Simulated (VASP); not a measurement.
# ScSi2 (P6/mmm) in VASP: a series of runs

The runs below take ScSi2 through single point, with PBE+D3(BJ), RPBE+D4, revPBE+D3(BJ).

Program: VASP 6.6.1. These are calculated values, not measurements. Logs are shortened: lines on timing, memory, paths and dates and some standing lists are left out, and cuts for length are marked.

### 1 The cell of the first run

It takes space group P6/mmm (No. 191, hexagonal). The conventional cell has a = 3.913 Å, b = 3.913 Å, c = 3.385 Å, α = 90.00°, β = 90.00°, γ = 120.00°. Sc (site symmetry 6/mmm) has 12 Si at 2.82 Å and 2 Sc at 3.39 Å within 3.7 Å. Si (site symmetry -6m2) has 3 Si at 2.26 Å and 6 Sc at 2.82 Å within 3.0 Å.

### 2 Single point, PBE+D3(BJ)

INCAR reads:

```
PREC = Accurate ; ENCUT = 500
EDIFF = 1E-6 ; ISMEAR = 0
SIGMA = 0.05 ; LREAL = False
LASPH = True ; NELM = 120
ALGO = Normal ; ISIF = 2
LWAVE = False ; LCHARG = False
GGA = PE ; IVDW = 12
NBANDS = 16 ; GGA_COMPAT = False
```

KPOINTS reads:

```
Automatic mesh
0
Gamma
  8 8 6
```

POSCAR reads:

```
ScSi2
1.0
    3.9133394349      0.0000000000      0.0000000000
   -1.9566697174      3.3890513642      0.0000000000
    0.0000000000      0.0000000000      3.3851514973
Sc Si
1 2
Direct
    0.0000000000      0.0000000000      0.0000000000
    0.3333333333      0.6666666667      0.5000000000
    0.6666666667      0.3333333333      0.5000000000
```

Potentials or basis: VASP PAW PBE potentials, release 64 (Sc_sv, Si).

Command:

```console
cat potpaw_PBE.64/Sc_sv/POTCAR potpaw_PBE.64/Si/POTCAR > POTCAR
mpirun -np 1 vasp_std > vasp.out
```

OUTCAR:

```text
PREC = Accurate
   ENCUT = 500
   EDIFF = 1E-6
   ISMEAR = 0
   LREAL = False
   LASPH = True
   NELM = 120
   ISIF = 2
   GGA = PE
   IVDW = 12
 IVDW          = 12

 ion  position               nearest neighbor table
   1  0.000  0.000  0.000-   2 2.82   3 2.82   2 2.82   3 2.82   2 2.82   2 2.82   3 2.82   3 2.82
                             3 2.82   3 2.82   2 2.82   2 2.82
   2  0.333  0.667  0.500-   3 2.26   3 2.26   3 2.26   1 2.82   1 2.82   1 2.82   1 2.82   1 2.82
                             1 2.82
   3  0.667  0.333  0.500-   2 2.26   2 2.26   2 2.26   1 2.82   1 2.82   1 2.82   1 2.82   1 2.82
                             1 2.82

  LATTYP: Found a hexagonal cell.
 ALAT       =     3.9133394349
 C/A-ratio  =     0.8650288465

  Lattice vectors:

 A1 = (   3.9133394349,   0.0000000000,   0.0000000000)
 A2 = (  -1.9566697174,   3.3890513642,   0.0000000000)
 A3 = (   0.0000000000,   0.0000000000,   3.3851514973)

Analysis of symmetry for initial positions (statically):
=====================================================================
 Subroutine PRICEL returns:
 Original cell was already a primitive cell.

 Routine SETGRP: Setting up the symmetry group for a
 hexagonal supercell.

 Subroutine GETGRP returns: Found 24 space group operations
 (whereof 24 operations were pure point group operations)
 out of a pool of 24 trial point group operations.

The static configuration has the point symmetry D_6h.

Analysis of symmetry for dynamics (positions and initial velocities):
=====================================================================
 Subroutine PRICEL returns:
 Original cell was already a primitive cell.

 Routine SETGRP: Setting up the symmetry group for a
 hexagonal supercell.

 Subroutine GETGRP returns: Found 24 space group operations
 (whereof 24 operations were pure point group operations)
 out of a pool of 24 trial point group operations.

The dynamic configuration has the point symmetry D_6h.

 Subroutine INISYM returns: Found 24 space group operations
 (whereof 24 operations are pure point group operations),
 and found     1 'primitive' translations

----------------------------------------------------------------------------------------

                                     Primitive cell

  volume of cell :      44.8956

  direct lattice vectors                    reciprocal lattice vectors
     3.913339435  0.000000000  0.000000000     0.255536228  0.147533910  0.000000000
    -1.956669717  3.389051364  0.000000000     0.000000000  0.295067821  0.000000000
     0.000000000  0.000000000  3.385151497     0.000000000  0.000000000  0.295407754

[... 90 lines left out ...]
   NFREE  =      0    steps in history (QN), initial steepest desc. (CG)
   ISIF   =      2    stress and relaxation
   ISYM   =      2    0-nonsym 1-usesym 2-fastsym
   POTIM  = 0.5000    time-step for ionic-motion
   TEBEG  =    0.0;   TEEND  =   0.0 temperature during run
   PSTRESS=    0.0 pullay stress
   NELECT =      19.0000    total number of electrons
   NUPDOWN=      -1.0000    fix difference up-down
   EMIN   =  10.00;   EMAX   =-10.00  energy-range for DOS
   EFERMI =   0.00;   METHOD = LEGACY
   ISMEAR =     0;   SIGMA  =   0.05  broadening in eV -4-tet -1-fermi 0-gaus
   EFERMI_NEDOS =   21; number of points for ismear=-14 and -15
   IALGO  =     38    algorithm
   IMIX   =      4    mixing-type and parameters
     AMIX     =   0.40;   BMIX     =  1.00
     AMIX_MAG =   1.60;   BMIX_MAG =  1.00
  volume/ion in A,a.u.               =      14.97       100.99
  Fermi-wavevector in a.u.,A,eV,Ry     =   1.229112  2.322685 20.554541  1.510716
  Thomas-Fermi vector in A             =   2.364012
   LORBIT       =      0    0 simple, 1 ext, 2 COOP (PROOUT), +10 PAW based schemes
   GGA     = PE    functional components
   LHFCALC =     F    Hartree Fock is set to
   AEXX    =    0.0000 exact exchange contribution
   IVDW    =    12    specifies the selected vdW correction
   LEPSILON=     F    determine dielectric tensor
   LRPA    =     F    only Hartree local field effects (RPA)
 non-spin polarized calculation
 Gauss-broadening in eV      SIGMA  =   0.05
  energy-cutoff  :      500.00
  volume of cell :       44.90
 maximum number of plane-waves:      1171
 NGX is ok and might be reduce to    30

 number of electron      19.0000003 magnetization

 Free energy of the ion-electron system (eV)
  ---------------------------------------------------
  ext. energy  EPLUGINS =         0.00000000
  ---------------------------------------------------
  free energy    TOTEN  =       -17.93638206 eV

  energy without entropy =      -17.93327233  energy(sigma->0) =      -17.93482719

 E-fermi :   9.2445     XC(G=0): -11.3061

 val. band max:        9.2247614263   @ k =   0.3750   0.1250   0.3333
 cond. band min:       9.2543353711   @ k =   0.2500   0.2500   0.1667
 fundamental gap:      0.0295739448
 Fermi energy:         9.2444700861

 k-point     1 :       0.0000    0.0000    0.0000
  band No.  band energies     occupation
      1     -40.1512      2.00000
      2     -18.8626      2.00000
      3     -18.8626      2.00000
      4     -18.7477      2.00000
      5      -4.1260      2.00000
      6       5.0417      2.00000
[... 433 lines left out ...]
      3     -18.8838      2.00000
      4     -18.8599      2.00000
      5      -1.7019      2.00000
      6       1.4221      2.00000
[... 8 lines left out ...]
     15      13.8682      0.00000
     16      14.0070      0.00000

 [... further k-points ...]

------------------------ aborting loop because EDIFF is reached ----------------------------------------

 Edisp (eV)   -1.46241

 E8    (eV) :    -0.6431

  FORCE on cell =-STRESS in cart. coord.  units (eV):
  Direction    XX          YY          ZZ          XY          YZ          ZX
  --------------------------------------------------------------------------------------
  -------------------------------------------------------------------------------------
  Total       2.55181     2.55181     2.58731     0.00000    -0.00000    -0.00000
  in kB      91.06569    91.06569    92.33257     0.00000    -0.00000    -0.00000
  external pressure =       91.49 kB  Pullay stress =        0.00 kB

 VOLUME and BASIS-vectors are now :
 -----------------------------------------------------------------------------
  energy-cutoff  :      500.00
  volume of cell :       44.90
      direct lattice vectors                 reciprocal lattice vectors
     3.913339435  0.000000000  0.000000000     0.255536228  0.147533910  0.000000000
    -1.956669717  3.389051364  0.000000000     0.000000000  0.295067821  0.000000000
     0.000000000  0.000000000  3.385151497     0.000000000  0.000000000  0.295407754

 POSITION                                       TOTAL-FORCE (eV/Angst)
 -----------------------------------------------------------------------------------
      0.00000      0.00000      0.00000         0.000000      0.000000      0.000000
     -0.00000      2.25937      1.69258         0.000000      0.000000      0.000000
      1.95667      1.12968      1.69258        -0.000000      0.000000     -0.000000
 -----------------------------------------------------------------------------------
    total drift:                                0.000000     -0.000000      0.000000

  FREE ENERGIE OF THE ION-ELECTRON SYSTEM (eV)
  ---------------------------------------------------
  free  energy   TOTEN  =       -19.3987911167 eV

  energy  without entropy=      -19.3956813876  energy(sigma->0) =      -19.39723625
```

Run time: 37 s. Hardware: 1 thread of Intel Xeon 8481C, shared host; peak memory 0.18 GiB.

What came out:

```yaml
Free_energy: -19.3988 eV
Pressure: 9.1 GPa
Band_gap_on_the_k_mesh: zero (an odd number of electrons rules out a gap without spin polarisation)
Dispersion_energy_per_atom: -0.487 eV
```

Stress tensor (GPa, compression positive):
```
9.11 0.00 0.00
0.00 9.11 0.00
0.00 0.00 9.23
```

Caveat: three body term missing; the cell stands under pressure; an odd number of electrons without spin polarisation forces a metal; a magnetic or distorted state may lie lower.

### 3 Single point, RPBE+D4

INCAR reads:

```
SYSTEM = ScSi2
PREC = Accurate ; ENCUT = 500
EDIFF = 1E-6 ; ISMEAR = 0
SIGMA = 0.05 ; LREAL = .FALSE.
LASPH = .TRUE. ; NELM = 120
ALGO = Normal ; ISIF = 2
LWAVE = .FALSE. ; LCHARG = .FALSE.
GGA = RP ; IVDW = 13
NBANDS = 16 ; GGA_COMPAT = .FALSE.
```

KPOINTS reads:

```
regular mesh
0
G
  8 8 6
  0 0 0
```

POSCAR reads:

```
ScSi2
1.0
    3.9192902881      0.0000000000      0.0000000000
   -1.9596451440      3.3942049544      0.0000000000
    0.0000000000      0.0000000000      3.3748796138
Sc Si
1 2
Direct
    0.0000000000      0.0000000000      0.0000000000
    0.3333333333      0.6666666667      0.5000000000
    0.6666666667      0.3333333333      0.5000000000
```

Potentials or basis: VASP PAW PBE potentials, release 64 (Sc_sv, Si).

Command:

```console
cat potpaw_PBE.64/Sc_sv/POTCAR potpaw_PBE.64/Si/POTCAR > POTCAR
mpirun -np 1 vasp_std > vasp.out
```

It took 29 s on 1 thread of Intel Xeon 8481C, shared host; peak memory 0.18 GiB.

It converged, with:

| Property | Result |
| --- | --- |
| Free energy | -19.4668 eV |
| Pressure | 7.8 GPa |
| Band gap on the k mesh | zero (an odd number of electrons rules out a gap without spin polarisation) |
| Dispersion energy per atom | -0.851 eV |

Stress tensor (GPa, compression positive):
```
7.68 0.00 0.00
0.00 7.68 0.00
0.00 0.00 8.06
```

Levels at points of the mesh, in eV from the Fermi level:
```
           k point  band 8  band 9  band 10  band 11  band 12  band 13
(0.00, 0.00, 0.00)   -1.48   -1.18    -1.16     0.46     0.46     1.99
(0.50, 0.00, 0.00)   -3.19   -1.46     1.41     1.63     1.96     2.31
(0.00, 0.00, 0.50)   -2.61   -1.83    -1.83    -0.05    -0.05     1.29
(0.50, 0.00, 0.50)   -4.62   -4.14    -0.26     2.28     2.49     3.13
```

Caveat: the cell stands under pressure; the PAW data sets were made with another functional, which shifts forces and pressure a little; an odd number of electrons without spin polarisation forces a metal; a magnetic or distorted state may lie lower.

### 4 Single point, revPBE+D3(BJ) (16.42 Å³/atom)

This run uses another cell than the first one, of 16.42 Å³/atom.

INCAR reads:

```
SYSTEM = ScSi2
PREC = Accurate
ENCUT = 500
EDIFF = 1E-6
ISMEAR = 0
SIGMA = 0.05
LREAL = .False.
LASPH = .True.
NELM = 120
ALGO = Normal
ISIF = 2
LWAVE = .False.
LCHARG = .True.
GGA = RE
IVDW = 12
LELF = .True.
LVHAR = .True.
NBANDS = 16
GGA_COMPAT = .False.
```

KPOINTS reads:

```
Automatic mesh
0
Gamma
  8 8 6
  0 0 0
```

POSCAR reads:

```
ScSi2
1.0
    4.0072799593      0.0000000000      0.0000000000
   -2.0036399797      3.4704062449      0.0000000000
    0.0000000000      0.0000000000      3.5410656144
Sc Si
1 2
Direct
    0.0000000000      0.0000000000      0.0000000000
    0.3333333333      0.6666666667      0.5000000000
    0.6666666667      0.3333333333      0.5000000000
```

Command:

```console
cat potpaw_PBE.64/Sc_sv/POTCAR potpaw_PBE.64/Si/POTCAR > POTCAR
mpirun -np 1 vasp_std > vasp.out
```

It took 29 s on 1 thread of Intel Xeon 8481C, shared host; peak memory 0.19 GiB.

Results (log left out):

```
Free energy                : -19.9398 eV
Pressure                   : -4.0 GPa
Band gap on the k mesh     : zero (an odd number of electrons rules out a gap without spin polarisation)
Dispersion energy per atom : -0.844 eV
```

Stress tensor (GPa, compression positive):
```
-4.05  0.00  0.00
 0.00 -4.05  0.00
 0.00  0.00 -3.77
```

Levels at points of the mesh, in eV from the Fermi level:
```tsv
k point	band 7	band 8	band 9	band 10	band 11	band 12	band 13	band 14
(0.00, 0.00, 0.00)	-3.78	-1.44	-1.22	-1.18	0.59	0.59	1.81	1.81
(0.50, 0.00, 0.00)	-4.40	-2.85	-1.52	1.30	1.66	1.93	1.95	3.10
(0.00, 0.00, 0.50)	-2.45	-2.45	-1.46	-1.46	0.18	0.18	0.64	2.42
(0.50, 0.00, 0.50)	-4.60	-4.23	-3.69	-0.38	2.17	2.39	3.07	3.24
```

Caveat: the cell stands under tension; the PAW data sets were made with another functional, which shifts forces and pressure a little; an odd number of electrons without spin polarisation forces a metal; a magnetic or distorted state may lie lower.

### 5 Summary

```csv
level,cell,gap on the mesh (eV),pressure (GPa)
PBE+D3(BJ),"a = 3.913, b = 3.913, c = 3.385 Å, angles 90.0, 90.0, 120.0°, 3 atoms",none,9.1
RPBE+D4,"a = 3.919, b = 3.919, c = 3.375 Å, angles 90.0, 90.0, 120.0°, 3 atoms",none,7.8
revPBE+D3(BJ),"a = 4.007, b = 4.007, c = 3.541 Å, angles 90.0, 90.0, 120.0°, 3 atoms",none,-4.0
```

Alike in all rows: task single point; potentials or basis VASP PAW PBE potentials, release 64 (Sc_sv, Si); no spin polarisation; k mesh 8 × 8 × 6; cutoff (eV) 500; smearing gaussian 0.05 eV.

Caveats: an odd number of electrons without spin polarisation forces a metal; a magnetic or distorted state may lie lower; the cell stands under pressure (at least some runs); the PAW data sets were made with another functional, which shifts forces and pressure a little (at least some runs); three body term missing (at least some runs); the cell stands under tension (at least some runs).

Absolute energies hang on the potentials; compare differences alone.

The gap in the log of VASP goes by the Fermi energy; the results here count the filled bands.